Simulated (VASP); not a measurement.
# ZrTi2B3 (P321) in VASP: single point with PBE

Aim: the single point of ZrTi2B3 with PBE.

Program: VASP 6.6.1. These are calculated values, not measurements. Logs are shortened: lines on timing, memory, paths and dates and some standing lists are left out, and cuts for length are marked.

**1. The cell of the first run**

Symmetry: P321, No. 150, trigonal system. The conventional cell has a = 4.942 Å, b = 4.942 Å, c = 4.446 Å, α = 90.00°, β = 90.00°, γ = 120.00°. Zr (site symmetry 32) has 6 B at 2.43 Å and 6 Ti at 3.26 Å within 3.3 Å. Ti (site symmetry 3) has 3 B at 2.17 Å within 2.9 Å. B (site symmetry 2) has 2 B at 1.68 Å and 2 Ti at 2.17 Å within 2.2 Å.

The cell was generated, and may not be a known phase.

**2. Single point, PBE**

Contents of INCAR:

```
SYSTEM = ZrTi2B3
PREC = Accurate ; ENCUT = 500
EDIFF = 1E-6 ; ISMEAR = 0
SIGMA = 0.2 ; LREAL = .FALSE.
LASPH = .TRUE. ; NELM = 120
ALGO = Normal ; ISIF = 2
LWAVE = .FALSE. ; LCHARG = .FALSE.
GGA = PE ; NBANDS = 32
GGA_COMPAT = .FALSE.
```

Contents of KPOINTS:

```
Automatic mesh
0
G
  5 5 3
  0 0 0
```

Contents of POSCAR:

```
ZrTi2B3
1.0
    4.9419331514      0.0000000037      0.0000000000
   -2.4709665789      4.2798396511      0.0000000000
    0.0000000000      0.0000000000      4.4459079161
Zr Ti B
1 2 3
Direct
    0.0000000000      0.0000000000      0.5000000000
    0.3333333333      0.6666666667      0.1440669486
    0.6666666667      0.3333333333      0.8559330514
    0.1963252811      0.0000000000      0.0000000000
    0.0000000000      0.1963252811      0.0000000000
    0.8036747189      0.8036747189      0.0000000000
```

Potentials or basis: VASP PAW PBE potentials, release 64 (Zr_sv, Ti_sv, B).

Command:

```sh
$ cat potpaw_PBE.64/Zr_sv/POTCAR potpaw_PBE.64/Ti_sv/POTCAR potpaw_PBE.64/B/POTCAR > POTCAR
$ mpirun -np 1 vasp_std > vasp.out
```

OUTCAR:

```text
SYSTEM = ZrTi2B3
   PREC = Accurate
   ENCUT = 500
   EDIFF = 1E-6
   ISMEAR = 0
   LREAL = .FALSE.
   LASPH = .TRUE.
   NELM = 120
   ISIF = 2
   GGA = PE

 ion  position               nearest neighbor table
   1  0.000  0.000  0.500-   4 2.43   4 2.43   5 2.43   5 2.43   6 2.43   6 2.43   2 3.26   3 3.26
                             3 3.26   2 3.26   3 3.26   2 3.26
   2  0.333  0.667  0.144-   4 2.17   5 2.17   6 2.17   1 3.26   1 3.26   1 3.26
   3  0.667  0.333  0.856-   5 2.17   4 2.17   6 2.17   1 3.26   1 3.26   1 3.26
   4  0.196  0.000  0.000-   5 1.68   6 1.68   2 2.17   3 2.17   1 2.43   1 2.43
   5  0.000  0.196  0.000-   4 1.68   6 1.68   3 2.17   2 2.17   1 2.43   1 2.43
   6  0.804  0.804  0.000-   4 1.68   5 1.68   2 2.17   3 2.17   1 2.43   1 2.43

  LATTYP: Found a hexagonal cell.
 ALAT       =     4.9419331514
 C/A-ratio  =     0.8996293110

  Lattice vectors:

 A1 = (   4.9419331514,   0.0000000037,   0.0000000000)
 A2 = (  -2.4709665789,   4.2798396511,   0.0000000000)
 A3 = (   0.0000000000,   0.0000000000,   4.4459079161)

Analysis of symmetry for initial positions (statically):
=====================================================================
 Subroutine PRICEL returns:
 Original cell was already a primitive cell.

 Routine SETGRP: Setting up the symmetry group for a
 hexagonal supercell.

 Subroutine GETGRP returns: Found  6 space group operations
 (whereof  6 operations were pure point group operations)
 out of a pool of 24 trial point group operations.

The static configuration has the point symmetry D_3 .

Analysis of symmetry for dynamics (positions and initial velocities):
=====================================================================
 Subroutine PRICEL returns:
 Original cell was already a primitive cell.

 Routine SETGRP: Setting up the symmetry group for a
 hexagonal supercell.

 Subroutine GETGRP returns: Found  6 space group operations
 (whereof  6 operations were pure point group operations)
 out of a pool of 24 trial point group operations.

The dynamic configuration has the point symmetry D_3 .

 Subroutine INISYM returns: Found  6 space group operations
 (whereof  6 operations are pure point group operations),
 and found     1 'primitive' translations

----------------------------------------------------------------------------------------

                                     Primitive cell

  volume of cell :      94.0340

  direct lattice vectors                    reciprocal lattice vectors
     4.941933151  0.000000004  0.000000000     0.202349965  0.116826807  0.000000000
    -2.470966579  4.279839651  0.000000000    -0.000000000  0.233653613  0.000000000
     0.000000000  0.000000000  4.445907916     0.000000000  0.000000000  0.224925936

  length of vectors
     4.941933151  4.941933151  4.445907916     0.233653613  0.233653613  0.224925936

  position of ions in fractional coordinates (direct lattice)
     0.000000000  0.000000000  0.500000000
     0.333333333  0.666666667  0.144066949
     0.666666667  0.333333333  0.855933051
     0.196325281  0.000000000  0.000000000
     0.000000000  0.196325281  0.000000000
     0.803674719  0.803674719  0.000000000

  ion indices of the primitive-cell ions
   primitive index   ion index
                 1           1
                 2           2
                 3           3
                 4           4
                 5           5
                 6           6

----------------------------------------------------------------------------------------

 KPOINTS: Automatic mesh

Automatic generation of k-mesh.
 Grid dimensions read from file:
 generate k-points for:    5    5    3

 Generating k-lattice:

  Cartesian coordinates                     Fractional coordinates (reciprocal lattice)
     0.040469993  0.023365361  0.000000000     0.200000000 -0.000000000  0.000000000
    -0.000000000  0.046730723  0.000000000     0.000000000  0.200000000  0.000000000
     0.000000000  0.000000000  0.074975312     0.000000000  0.000000000  0.333333333

  Length of vectors
     0.046730723  0.046730723  0.074975312

  Shift w.r.t. Gamma in fractional coordinates (k-lattice)
     0.000000000  0.000000000  0.000000000

 Subroutine IBZKPT returns following result:
 ===========================================

 Found     12 irreducible k-points:

 Following reciprocal coordinates:
            Coordinates               Weight
  0.000000  0.000000  0.000000      1.000000
  0.200000 -0.000000  0.000000      6.000000
  0.400000 -0.000000  0.000000      6.000000
  0.200000  0.200000  0.000000      6.000000
  0.400000  0.200000  0.000000      6.000000
  0.000000  0.000000  0.333333      2.000000
  0.200000 -0.000000  0.333333      6.000000
 -0.000000  0.200000  0.333333      6.000000
  0.400000 -0.000000  0.333333      6.000000
 -0.000000  0.400000  0.333333      6.000000
  0.200000  0.200000  0.333333     12.000000
  0.400000  0.200000  0.333333     12.000000
   k-points           NKPTS =     12   k-points in BZ     NKDIM =     12   number of bands    NBANDS=     32
   number of dos      NEDOS =    301   number of ions     NIONS =      6
   total plane-waves  NPLWV =  41472
   dimension x,y,z NGX =    36 NGY =   36 NGZ =   32
   dimension x,y,z NGXF=    72 NGYF=   72 NGZF=   64
   ions per type =               1   2   3
   NGX,Y,Z   is equivalent  to a cutoff of  12.11, 12.11, 11.97 a.u.
   NGXF,Y,Z  is equivalent  to a cutoff of  24.22, 24.22, 23.93 a.u.
 SYSTEM =  ZrTi2B3
   PREC   = accura    normal or accurate (medium, high low for compatibility)
   ISTART =      0    job   : 0-new  1-cont  2-samecut
   ICHARG =      2    charge: 1-file 2-atom 10-const
   ISPIN  =      1    spin polarized calculation?
   LNONCOLLINEAR =      F non collinear calculations
   LSORBIT =      F    spin-orbit coupling
   LASPH  =      T    aspherical Exc in radial PAW
   ENCUT  =  500.0 eV  36.75 Ry    6.06 a.u.   9.01  9.01  8.11*2*pi/ulx,y,z
   NELM   =    120;   NELMIN=  2; NELMDL= -5     # of ELM steps
   EDIFF  = 0.1E-05   stopping-criterion for ELM
   LREAL  =      F    real-space projection
   EDIFFG = 0.1E-04   stopping-criterion for IOM
   NSW    =      0    number of steps for IOM
   IBRION =     -1    ionic relax: 0-MD 1-quasi-New 2-CG
   NFREE  =      0    steps in history (QN), initial steepest desc. (CG)
   ISIF   =      2    stress and relaxation
   ISYM   =      2    0-nonsym 1-usesym 2-fastsym
   POTIM  = 0.5000    time-step for ionic-motion
   TEBEG  =    0.0;   TEEND  =   0.0 temperature during run
   PSTRESS=    0.0 pullay stress
   NELECT =      45.0000    total number of electrons
   NUPDOWN=      -1.0000    fix difference up-down
   EMIN   =  10.00;   EMAX   =-10.00  energy-range for DOS
   EFERMI =   0.00;   METHOD = LEGACY
   ISMEAR =     0;   SIGMA  =   0.20  broadening in eV -4-tet -1-fermi 0-gaus
   EFERMI_NEDOS =   21; number of points for ismear=-14 and -15
   IALGO  =     38    algorithm
   IMIX   =      4    mixing-type and parameters
     AMIX     =   0.40;   BMIX     =  1.00
     AMIX_MAG =   1.60;   BMIX_MAG =  1.00
  volume/ion in A,a.u.               =      15.67       105.76
  Fermi-wavevector in a.u.,A,eV,Ry     =   1.280513  2.419819 22.309664  1.639714
  Thomas-Fermi vector in A             =   2.412937
   LORBIT       =      0    0 simple, 1 ext, 2 COOP (PROOUT), +10 PAW based schemes
   GGA     = PE    functional components
   LHFCALC =     F    Hartree Fock is set to
   AEXX    =    0.0000 exact exchange contribution
   IVDW    =     0    specifies the selected vdW correction
   LEPSILON=     F    determine dielectric tensor
   LRPA    =     F    only Hartree local field effects (RPA)
 non-spin polarized calculation
 Gauss-broadening in eV      SIGMA  =   0.20
  energy-cutoff  :      500.00
  volume of cell :       94.03
 maximum number of plane-waves:      2415
   NGX = 17   NGY = 17   NGZ = 17

 number of electron      45.0000002 magnetization

 Free energy of the ion-electron system (eV)
  ---------------------------------------------------
  ext. energy  EPLUGINS =         0.00000000
  ---------------------------------------------------
  free energy    TOTEN  =       -43.81044339 eV

  energy without entropy =      -43.73840138  energy(sigma->0) =      -43.77442239

 E-fermi :   5.9892     XC(G=0): -10.4645

 val. band max:        5.9517015885   @ k =   0.4000  -0.0000   0.0000
 cond. band min:       6.0112824112   @ k =  -0.0000   0.4000   0.3333
 fundamental gap:      0.0595808227
 Fermi energy:         5.9891668784

 k-point     1 :       0.0000    0.0000    0.0000
  band No.  band energies     occupation
      1     -51.0356      2.00000
      2     -51.0095      2.00000
      3     -42.6999      2.00000
      4     -27.4011      2.00000
      5     -27.3729      2.00000
      6     -27.2772      2.00000
[... 24 lines left out ...]
     31       9.2136      0.00000
     32       9.2136      0.00000

 k-point     2 :       0.2000   -0.0000    0.0000
  band No.  band energies     occupation
      1     -51.0334      2.00000
      2     -51.0117      2.00000
      3     -42.6999      2.00000
      4     -27.4011      2.00000
      5     -27.3796      2.00000
      6     -27.2823      2.00000
[... 24 lines left out ...]
     31       9.1320      0.00000
     32       9.2215      0.00000

 k-point     3 :       0.4000   -0.0000    0.0000
  band No.  band energies     occupation
      1     -51.0283      2.00000
      2     -51.0168      2.00000
      3     -42.6999      2.00000
      4     -27.3996      2.00000
      5     -27.3900      2.00000
      6     -27.2895      2.00000
[... 24 lines left out ...]
     31       9.1710      0.00000
     32       9.4496      0.00000

 k-point     4 :       0.2000    0.2000    0.0000
  band No.  band energies     occupation
      1     -51.0295      2.00000
      2     -51.0155      2.00000
      3     -42.6999      2.00000
      4     -27.4002      2.00000
      5     -27.3877      2.00000
      6     -27.2898      2.00000
[... 24 lines left out ...]
     31       8.9743      0.00000
     32       9.6156      0.00000

 k-point     5 :       0.4000    0.2000    0.0000
  band No.  band energies     occupation
      1     -51.0252      2.00000
      2     -51.0199      2.00000
      3     -42.6999      2.00000
      4     -27.3979      2.00000
      5     -27.3938      2.00000
      6     -27.2945      2.00000
[... 24 lines left out ...]
     31       8.8241      0.00000
     32       9.5273      0.00000

 k-point     6 :       0.0000    0.0000    0.3333
  band No.  band energies     occupation
      1     -51.0353      2.00000
      2     -51.0097      2.00000
      3     -42.6994      2.00000
      4     -27.4005      2.00000
      5     -27.3773      2.00000
      6     -27.2765      2.00000
[... 24 lines left out ...]
     31       9.0408      0.00000
     32       9.4340      0.00000

 k-point     7 :       0.2000   -0.0000    0.3333
  band No.  band energies     occupation
      1     -51.0331      2.00000
      2     -51.0118      2.00000
      3     -42.6993      2.00000
      4     -27.4010      2.00000
      5     -27.3838      2.00000
      6     -27.2807      2.00000
[... 24 lines left out ...]
     31       8.5924      0.00000
     32       9.3225      0.00000

 k-point     8 :      -0.0000    0.2000    0.3333
  band No.  band energies     occupation
      1     -51.0331      2.00000
      2     -51.0118      2.00000
      3     -42.6993      2.00000
      4     -27.4011      2.00000
      5     -27.3838      2.00000
      6     -27.2813      2.00000
[... 24 lines left out ...]
     31       9.0156      0.00000
     32       9.3431      0.00000

 k-point     9 :       0.4000   -0.0000    0.3333
  band No.  band energies     occupation
      1     -51.0281      2.00000
      2     -51.0168      2.00000
      3     -42.6993      2.00000
      4     -27.4007      2.00000
      5     -27.3942      2.00000
      6     -27.2875      2.00000
[... 24 lines left out ...]
     31       8.4918      0.00000
     32       9.3326      0.00000

 k-point    10 :      -0.0000    0.4000    0.3333
  band No.  band energies     occupation
      1     -51.0281      2.00000
      2     -51.0168      2.00000
      3     -42.6993      2.00000
      4     -27.4012      2.00000
      5     -27.3939      2.00000
      6     -27.2878      2.00000
[... 24 lines left out ...]
     31       9.1743      0.00000
     32       9.5179      0.00000

 k-point    11 :       0.2000    0.2000    0.3333
  band No.  band energies     occupation
      1     -51.0294      2.00000
      2     -51.0156      2.00000
      3     -42.6993      2.00000
      4     -27.4013      2.00000
      5     -27.3917      2.00000
      6     -27.2887      2.00000
[... 24 lines left out ...]
     31       8.7448      0.00000
     32       9.3564      0.00000

 k-point    12 :       0.4000    0.2000    0.3333
  band No.  band energies     occupation
      1     -51.0251      2.00000
      2     -51.0198      2.00000
      3     -42.6993      2.00000
      4     -27.4002      2.00000
      5     -27.3974      2.00000
      6     -27.2936      2.00000
[... 24 lines left out ...]
     31       8.5906      0.00000
     32       9.6276      0.00000

------------------------ aborting loop because EDIFF is reached ----------------------------------------

  FORCE on cell =-STRESS in cart. coord.  units (eV):
  Direction    XX          YY          ZZ          XY          YZ          ZX
  --------------------------------------------------------------------------------------
  -------------------------------------------------------------------------------------
  Total       -0.2397110     -0.2397110     -0.2181431     -0.0000000      0.0000000     -0.0000000
  in kB       -4.0842628     -4.0842628     -3.7167828     -0.0000000      0.0000000     -0.0000000
  external PRESSURE =      -3.9617695 kB  Pullay stress =       0.0000000 kB

 VOLUME and BASIS-vectors are now :
 -----------------------------------------------------------------------------
  energy-cutoff  :      500.00
  volume of cell :       94.03
      direct lattice vectors                 reciprocal lattice vectors
     4.941933151  0.000000004  0.000000000     0.202349965  0.116826807  0.000000000
    -2.470966579  4.279839651  0.000000000    -0.000000000  0.233653613  0.000000000
     0.000000000  0.000000000  4.445907916     0.000000000  0.000000000  0.224925936

 POSITION                                       TOTAL-FORCE (eV/Angst)
 -----------------------------------------------------------------------------------
      0.00000      0.00000      2.22295         0.000000      0.000000     -0.000000
     -0.00000      2.85323      0.64051        -0.000000      0.000000     -0.030559
      2.47097      1.42661      3.80540         0.000000      0.000000      0.030559
      0.97023      0.00000      0.00000        -0.012212     -0.000000      0.000000
     -0.48511      0.84024      0.00000         0.006106     -0.010576      0.000000
      1.98585      3.43960      0.00000         0.006106      0.010576     -0.000000
 -----------------------------------------------------------------------------------
    total drift:                                0.000002      0.000003      0.000000

  FREE ENERGIE OF THE ION-ELECTRON SYSTEM (eV)
  ---------------------------------------------------
  free  energy   TOTEN  =       -43.8104433892 eV

  energy  without entropy=      -43.7384013844  energy(sigma->0) =      -43.77442239
```

Wall time 47 s (1 thread of Intel Xeon 8481C, shared host); peak memory 0.2 GiB.

Results:

* Free energy: -43.8104 eV
* Pressure: -0.4 GPa
* Largest force: 0.031 eV/Å
* Band gap on the k mesh: zero (an odd number of electrons rules out a gap without spin polarisation)

Forces in eV/Å, atoms in the order of the input:
```
Zr   0.000  0.000  0.000
Ti   0.000  0.000 -0.031
Ti   0.000  0.000  0.031
B   -0.012  0.000  0.000
B    0.006 -0.011  0.000
B    0.006  0.011  0.000
```

Levels at points of the mesh, in eV from the Fermi level:
```csv
k point,band 20,band 21,band 22,band 23,band 24,band 25
"(0.00, 0.00, 0.00)",-1.37,-1.37,-0.45,0.25,0.25,1.18
```

Caveat: the k points lie up to 0.47 Å⁻¹ apart, too coarse for converged energies and pressures of a metal; an odd number of electrons without spin polarisation forces a metal; a magnetic or distorted state may lie lower.

The gap in the log of VASP goes by the Fermi energy; the results here count the filled bands.